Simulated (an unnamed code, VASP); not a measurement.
Na2Y: VASP beside the unnamed code

```
Na Y
1.0
    10.40758    0.00000    0.00000
     0.00000    6.19882    0.00000
     0.00000    0.00000    3.15926
Na Y
4 2
Direct
  0.32559 0.00000 0.50000
  0.82559 0.50000 0.00000
  0.67441 0.00000 0.50000
  0.17441 0.50000 0.00000
  0.50000 0.50000 0.50000
  0.00000 0.00000 0.00000
```

Alike in both runs: functional PBE; k mesh 4 × 4 × 4; occupations gaussian, width 0.1 eV; no spin polarisation.

The unnamed code relaxed the structure, and its values are those at the end. VASP's run is a single point on that final structure, the one shown.

|  | VASP | unnamed code |
| --- | --- | --- |
| version | VASP 6.6.1 | unnamed code |
| potentials or method | VASP PAW PBE potentials, release 64 (Na_pv, Y_sv) | scalar-relativistic, plane waves, PAW |
| plane-wave cutoff (eV) | 520 | 420 |
| valence electrons in the cell | 50 | 58 |

|  | VASP | unnamed code | unnamed code less VASP |
| --- | --- | --- | --- |
| gap on the k mesh at the Fermi level (eV) | none | none | - |
| pressure (GPa) | 0.0 | 0.0 | +0.01 |

A gap of «none» marks a metal or a gap that the smearing closes. VASP's potentials hold 50 valence electrons a cell and the unnamed code's 58, so a difference there can come from the potentials and not from the codes.

The k mesh is coarse, so the values compare programs but aren't converged.

Run times:

|  | VASP | unnamed code |
| --- | --- | --- |
| wall time | not given | 70 s |
| run on | 1 core | 1 thread |
| processor | Intel Xeon 6975P-C (Granite Rapids) | AMD EPYC 9B45 (Zen 5) |
| launch command | `mpirun -np 1 vasp_std > vasp.out` | `dft run input.yaml --threads 1 --pin off --max-ram 2560MiB --backend cpu --events-out ev --progress --plain --runs-dir out` |

Each run was timed once on a host shared with other jobs, which can slow it. The unnamed code's time covers its whole relaxation, of 29 steps. The unnamed code was a development build. These times show the scale of the cost.
